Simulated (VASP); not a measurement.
# Sb (P-3m1) in VASP: single point with PBE

Aim: the single point of Sb with PBE.

Program: VASP 6.6.1. These are calculated values, not measurements. Logs are shortened: lines on timing, memory, paths and dates and some standing lists are left out, and cuts for length are marked.

### Step 1. The cell of the first run

The structure is trigonal, space group P-3m1 (No. 164). The conventional cell has a = 4.252 Å, b = 4.252 Å, c = 9.706 Å, α = 90.00°, β = 90.00°, γ = 120.00°. Sb (site symmetry 3m) has 3 Sb at 2.92 Å within 3.8 Å. Sb (site symmetry 3m) has 6 Sb at 2.92 to 3.48 Å within 3.8 Å.

### Step 2. Single point, PBE

POSCAR

```
Sb
1.0
    4.2524400684     -0.0000000289      0.0000000000
   -2.1262200092      3.6827211418      0.0000000000
    0.0000000000      0.0000000000      9.7057662000
Sb
4
Direct
    0.0000000000      0.0000000000      0.7892080000
    0.0000000000      0.0000000000      0.2107920000
    0.3333333333      0.6666666667      0.6269890000
    0.6666666667      0.3333333333      0.3730110000
```

INCAR.step1

```
PREC = Accurate
ENCUT = 520
EDIFF = 1E-7
ISMEAR = 0
SIGMA = 0.1
LREAL = False
LASPH = True
NELM = 60
ALGO = Fast
ISIF = 2
LWAVE = False
LCHARG = True
GGA = PE
NBANDS = 18
```

KPOINTS.step1

```
Automatic mesh
0
Gamma
  12 12 6
```

INCAR.step2

```
PREC = Accurate
ENCUT = 520
EDIFF = 1E-7
ISMEAR = -5
SIGMA = 0.1
LREAL = False
LASPH = True
NELM = 60
ALGO = Fast
ISIF = 2
LWAVE = False
LCHARG = False
GGA = PE
LORBIT = 11
NBANDS = 18
NEDOS = 1001
ICHARG = 11
```

KPOINTS.step2

```
Automatic mesh
0
Gamma
  18 18 9
```

Potentials or basis: VASP PAW PBE potentials, release 64 (Sb).

Started as:

```
cat potpaw_PBE.64/Sb/POTCAR > POTCAR
cp INCAR.step1 INCAR
cp KPOINTS.step1 KPOINTS
mpirun -np 1 vasp_std > vasp.out
cp INCAR.step2 INCAR
cp KPOINTS.step2 KPOINTS
mpirun -np 1 vasp_std > vasp.out
```

OUTCAR:

```text
PREC = Accurate
   ENCUT = 520
   EDIFF = 1E-7
   ISMEAR = -5
   LREAL = False
   LASPH = True
   NELM = 60
   ISIF = 2
   GGA = PE
   LORBIT = 11
   ICHARG = 11

 ion  position               nearest neighbor table
   1  0.000  0.000  0.789-   3 2.92   3 2.92   3 2.92
   2  0.000  0.000  0.211-   4 2.92   4 2.92   4 2.92
   3  0.333  0.667  0.627-   1 2.92   1 2.92   1 2.92   4 3.48   4 3.48   4 3.48
   4  0.667  0.333  0.373-   2 2.92   2 2.92   2 2.92   3 3.48   3 3.48   3 3.48

  LATTYP: Found a hexagonal cell.
 ALAT       =     4.2524400684
 C/A-ratio  =     2.2823992917

  Lattice vectors:

 A1 = (   4.2524400684,  -0.0000000289,   0.0000000000)
 A2 = (  -2.1262200092,   3.6827211418,   0.0000000000)
 A3 = (   0.0000000000,   0.0000000000,   9.7057662000)

Analysis of symmetry for initial positions (statically):
=====================================================================
 Subroutine PRICEL returns:
 Original cell was already a primitive cell.

 Routine SETGRP: Setting up the symmetry group for a
 hexagonal supercell.

 Subroutine GETGRP returns: Found 12 space group operations
 (whereof 12 operations were pure point group operations)
 out of a pool of 24 trial point group operations.

The static configuration has the point symmetry D_3d.

Analysis of symmetry for dynamics (positions and initial velocities):
=====================================================================
 Subroutine PRICEL returns:
 Original cell was already a primitive cell.

 Routine SETGRP: Setting up the symmetry group for a
 hexagonal supercell.

 Subroutine GETGRP returns: Found 12 space group operations
 (whereof 12 operations were pure point group operations)
 out of a pool of 24 trial point group operations.

The dynamic configuration has the point symmetry D_3d.

 Subroutine INISYM returns: Found 12 space group operations
 (whereof 12 operations are pure point group operations),
 and found     1 'primitive' translations

----------------------------------------------------------------------------------------

                                     Primitive cell

  volume of cell :     151.9976

  direct lattice vectors                    reciprocal lattice vectors
     4.252440068 -0.000000029  0.000000000     0.235159106  0.135769171  0.000000000
    -2.126220009  3.682721142  0.000000000     0.000000002  0.271538345  0.000000000
     0.000000000  0.000000000  9.705766200     0.000000000  0.000000000  0.103031536

  length of vectors
     4.252440068  4.252440068  9.705766200     0.271538345  0.271538345  0.103031536

  position of ions in fractional coordinates (direct lattice)
     0.000000000  0.000000000  0.789208000
     0.000000000  0.000000000  0.210792000
     0.333333333  0.666666667  0.626989000
     0.666666667  0.333333333  0.373011000

  ion indices of the primitive-cell ions
   primitive index   ion index
                 1           1
                 2           2
                 3           3
                 4           4

----------------------------------------------------------------------------------------

 KPOINTS: Automatic mesh

Automatic generation of k-mesh.
 Grid dimensions read from file:
 generate k-points for:   18   18    9

 Generating k-lattice:

  Cartesian coordinates                     Fractional coordinates (reciprocal lattice)
     0.013064395  0.007542732  0.000000000     0.055555556  0.000000000  0.000000000
     0.000000000  0.015085464  0.000000000     0.000000000  0.055555556  0.000000000
     0.000000000  0.000000000  0.011447948     0.000000000  0.000000000  0.111111111

  Length of vectors
     0.015085464  0.015085464  0.011447948

  Shift w.r.t. Gamma in fractional coordinates (k-lattice)
     0.000000000  0.000000000  0.000000000

 TETIRR: Found   4263 inequivalent tetrahedra from    17496

 Subroutine IBZKPT returns following result:
 ===========================================

 Found    293 irreducible k-points:

 Following reciprocal coordinates:
            Coordinates               Weight
  0.000000  0.000000  0.000000      1.000000
  0.055556  0.000000  0.000000      6.000000
  0.111111  0.000000  0.000000      6.000000
  0.166667  0.000000  0.000000      6.000000
  0.222222  0.000000  0.000000      6.000000
  0.277778 -0.000000  0.000000      6.000000
[... 16 lines left out ...]
  0.333333  0.111111  0.000000     12.000000
  0.388889  0.111111  0.000000     12.000000
 [... further k-points ...]
   k-points           NKPTS =    293   k-points in BZ     NKDIM =    293   number of bands    NBANDS=     18
   number of dos      NEDOS =   1001   number of ions     NIONS =      4
   total plane-waves  NPLWV =  73728
   dimension x,y,z NGX =    32 NGY =   32 NGZ =   72
   dimension x,y,z NGXF=    64 NGYF=   64 NGZF=  144
   ions per type =               4
   NGX,Y,Z   is equivalent  to a cutoff of  12.51, 12.51, 12.33 a.u.
   NGXF,Y,Z  is equivalent  to a cutoff of  25.02, 25.02, 24.67 a.u.
 SYSTEM =  unknown system
   PREC   = accura    normal or accurate (medium, high low for compatibility)
   ISTART =      0    job   : 0-new  1-cont  2-samecut
   ICHARG =     11    charge: 1-file 2-atom 10-const
   ISPIN  =      1    spin polarized calculation?
   LNONCOLLINEAR =      F non collinear calculations
   LSORBIT =      F    spin-orbit coupling
   LASPH  =      T    aspherical Exc in radial PAW
   ENCUT  =  520.0 eV  38.22 Ry    6.18 a.u.   7.91  7.91 18.05*2*pi/ulx,y,z
   NELM   =     60;   NELMIN=  2; NELMDL=  0     # of ELM steps
   EDIFF  = 0.1E-06   stopping-criterion for ELM
   LREAL  =      F    real-space projection
   EDIFFG = 0.1E-05   stopping-criterion for IOM
   NSW    =      0    number of steps for IOM
   IBRION =     -1    ionic relax: 0-MD 1-quasi-New 2-CG
   NFREE  =      0    steps in history (QN), initial steepest desc. (CG)
   ISIF   =      2    stress and relaxation
   ISYM   =      2    0-nonsym 1-usesym 2-fastsym
   POTIM  = 0.5000    time-step for ionic-motion
   TEBEG  =    0.0;   TEEND  =   0.0 temperature during run
   PSTRESS=    0.0 pullay stress
   NELECT =      20.0000    total number of electrons
   NUPDOWN=      -1.0000    fix difference up-down
   EMIN   =  10.00;   EMAX   =-10.00  energy-range for DOS
   EFERMI =   0.00;   METHOD = LEGACY
   ISMEAR =    -5;   SIGMA  =   0.10  broadening in eV -4-tet -1-fermi 0-gaus
   EFERMI_NEDOS =   21; number of points for ismear=-14 and -15
   IALGO  =     68    algorithm
   IMIX   =      4    mixing-type and parameters
     AMIX     =   0.40;   BMIX     =  1.00
     AMIX_MAG =   1.60;   BMIX_MAG =  1.00
  volume/ion in A,a.u.               =      38.00       256.43
  Fermi-wavevector in a.u.,A,eV,Ry     =   0.832669  1.573517  9.433438  0.693338
  Thomas-Fermi vector in A             =   1.945764
   LORBIT       =     11    0 simple, 1 ext, 2 COOP (PROOUT), +10 PAW based schemes
   GGA     = PE    functional components
   LHFCALC =     F    Hartree Fock is set to
   AEXX    =    0.0000 exact exchange contribution
   IVDW    =     0    specifies the selected vdW correction
   LEPSILON=     F    determine dielectric tensor
   LRPA    =     F    only Hartree local field effects (RPA)
 non-spin polarized calculation
 RMM-DIIS sequential band-by-band and
 Fermi weights with tetrahedron method with Bloechl corrections
  energy-cutoff  :      520.00
  volume of cell :      152.00
 maximum number of plane-waves:      4128

 number of electron      19.9999999 magnetization

 Free energy of the ion-electron system (eV)
  ---------------------------------------------------
  ext. energy  EPLUGINS =         0.00000000
  ---------------------------------------------------
  free energy    TOTEN  =       -16.32865545 eV

  energy without entropy =      -16.32865545  energy(sigma->0) =      -16.32865545

 E-fermi :   5.1148     XC(G=0):  -8.3177

 val. band max:        5.1475815550   @ k =   0.0556   0.0556   0.2222
 cond. band min:       5.0692682377   @ k =   0.0000   0.3889   0.4444
 fundamental gap:     -0.0783133173
 Fermi energy:         5.1148016384

 k-point     1 :       0.0000    0.0000    0.0000
  band No.  band energies     occupation
      1      -7.2337      2.00000
      2      -6.5970      2.00000
      3      -3.0145      2.00000
      4      -0.9713      2.00000
      5       2.7640      2.00000
      6       3.6725      2.00000
[... 10 lines left out ...]
     17      10.3719      0.00000
     18      10.6698      0.00000

 k-point     2 :       0.0556    0.0000    0.0000
  band No.  band energies     occupation
      1      -7.2030      2.00000
      2      -6.5676      2.00000
      3      -3.0052      2.00000
      4      -1.0106      2.00000
      5       2.7681      2.00000
      6       3.3337      2.00000
[... 10 lines left out ...]
     17      10.3276      0.00000
     18      10.4272      0.00000

 k-point     3 :       0.1111    0.0000    0.0000
  band No.  band energies     occupation
      1      -7.1113      2.00000
      2      -6.4801      2.00000
      3      -2.9817      2.00000
      4      -1.1353      2.00000
      5       2.5387      2.00000
      6       2.8675      2.00000
[... 10 lines left out ...]
     17       9.8475      0.00000
     18      10.5176      0.00000

 k-point     4 :       0.1667    0.0000    0.0000
  band No.  band energies     occupation
      1      -6.9595      2.00000
      2      -6.3361      2.00000
      3      -2.9588      2.00000
      4      -1.3595      2.00000
      5       1.8603      2.00000
      6       2.7008      2.00000
[... 375 lines left out ...]
      4      -2.6303      2.00000
      5       0.5582      2.00000
      6       1.7123      2.00000
[... 10 lines left out ...]
     17       9.4186      0.00000
     18      10.7242      0.00000

 k-point    23 :       0.3333    0.1111    0.0000
  band No.  band energies     occupation
      1      -5.7430      2.00000
      2      -5.2699      2.00000
      3      -3.5365      2.00000
      4      -3.0261      2.00000
      5       0.4548      2.00000
      6       1.5565      2.00000
[... 10 lines left out ...]
     17       9.4676      0.00000
     18      10.8028      0.00000

 k-point    24 :       0.3889    0.1111    0.0000
  band No.  band energies     occupation
      1      -5.3932      2.00000
      2      -5.0775      2.00000
      3      -3.8123      2.00000
      4      -3.3535      2.00000
      5       0.4387      2.00000
      6       1.5390      2.00000
[... 10 lines left out ...]
     17       9.4276      0.00000
     18      10.9743      0.00000

 [... further k-points ...]

------------------------ aborting loop because EDIFF is reached ----------------------------------------

  FORCE on cell =-STRESS in cart. coord.  units (eV):
  Direction    XX          YY          ZZ          XY          YZ          ZX
  --------------------------------------------------------------------------------------
  -------------------------------------------------------------------------------------
  Total        0.1398762      0.1398762      0.1475334     -0.0000000     -0.0000000      0.0000000
  in kB        1.4744081      1.4744081      1.5551211     -0.0000000     -0.0000000      0.0000000
  external PRESSURE =       1.5013124 kB  Pullay stress =       0.0000000 kB

 VOLUME and BASIS-vectors are now :
 -----------------------------------------------------------------------------
  energy-cutoff  :      520.00
  volume of cell :      152.00
      direct lattice vectors                 reciprocal lattice vectors
     4.252440068 -0.000000029  0.000000000     0.235159106  0.135769171  0.000000000
    -2.126220009  3.682721142  0.000000000     0.000000002  0.271538345  0.000000000
     0.000000000  0.000000000  9.705766200     0.000000000  0.000000000  0.103031536

 POSITION                                       TOTAL-FORCE (eV/Angst)
 -----------------------------------------------------------------------------------
      0.00000      0.00000      7.65987         0.000000      0.000000      0.048649
      0.00000      0.00000      2.04590         0.000000      0.000000     -0.048649
      0.00000      2.45515      6.08541        -0.000000      0.000000     -0.065448
      2.12622      1.22757      3.62036         0.000000     -0.000000      0.065448
 -----------------------------------------------------------------------------------
    total drift:                               -0.000000     -0.000000      0.000000

  FREE ENERGIE OF THE ION-ELECTRON SYSTEM (eV)
  ---------------------------------------------------
  free  energy   TOTEN  =       -16.3286554481 eV

  energy  without entropy=      -16.3286554481  energy(sigma->0) =      -16.32865545

 total charge

# of ion       s       p       d       tot
------------------------------------------
    1        1.219   1.149   0.023   2.391
    2        1.219   1.149   0.023   2.391
    3        1.213   1.139   0.033   2.385
    4        1.213   1.139   0.033   2.385
--------------------------------------------------
tot          4.863   4.577   0.113   9.553
```

Wall time 18 min (1 thread of AMD EPYC 9755, shared host); peak memory 0.65 GiB.

What came out:

| Property | Result |
| --- | --- |
| Valence electrons inside the program's atomic spheres | Sb 2.39, 2.38 (each value once) |

Caveat: spin-orbit coupling is left out, which moves the levels of the heavy elements.
